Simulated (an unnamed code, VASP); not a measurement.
# Two plane-wave programs on Pt2C

```xyz
3
Lattice="2.8582 0.0000 0.0000 0.0000 2.8582 0.0000 0.0000 0.0000 4.9916" Properties=species:S:1:pos:R:3 pbc="T T T"
Pt    1.4291    0.0000    3.5734
Pt    0.0000    1.4291    1.4182
C     0.0000    0.0000    0.0000
```

Change from the starting cell: species swapped into the Ta2H type (P-4m2, No. 115).

Alike in both runs: functional PBE; k mesh 6 × 6 × 6; occupations gaussian, width 0.1 eV; no spin polarisation.

The unnamed code relaxed the structure, and its values are those at the end. VASP's run is a single point on that final structure, the one shown.

```csv
,VASP,unnamed code
version,VASP 6.6.1,unnamed code
potentials or method,"VASP PAW PBE potentials, release 64 (Pt, C)","scalar-relativistic, plane waves, PAW"
plane-wave cutoff (eV),520,420
valence electrons in the cell,24,40
```

|  | VASP | unnamed code | unnamed code less VASP |
| --- | --- | --- | --- |
| gap on the k mesh at the Fermi level (eV) | none | none | - |
| pressure (GPa) | 0.1 | 0.0 | -0.09 |
| rms of the force components (eV/Å) | 0.025 | 0.003 | -0.0219 |

A gap of «none» marks a metal or a gap that the smearing closes. The functional is the same, so the differences come from potentials, cutoffs and numerics. VASP's potentials hold 24 valence electrons a cell and the unnamed code's 40, so a difference there can come from the potentials and not from the codes.

The k mesh is coarse, so the values compare programs but aren't converged. Spin-orbit coupling is off throughout.

Cost of the runs:

|  | unnamed code | VASP |
| --- | --- | --- |
| wall time | 74 s | not given |
| run on | 1 thread | 1 core |
| processor | Arm Neoverse V1 | virtual AMD Turin |
| launch command | `dft run input.yaml --threads 1 --pin off --max-ram 2560MiB --backend cpu --events-out ev --progress --plain --runs-dir out` | `mpirun -np 1 vasp_std > vasp.out` |

Each run was timed once on a host shared with other jobs, which can slow it. The unnamed code's time covers its whole relaxation, of 19 steps. The unnamed code was a development build. These times show the scale of the cost.
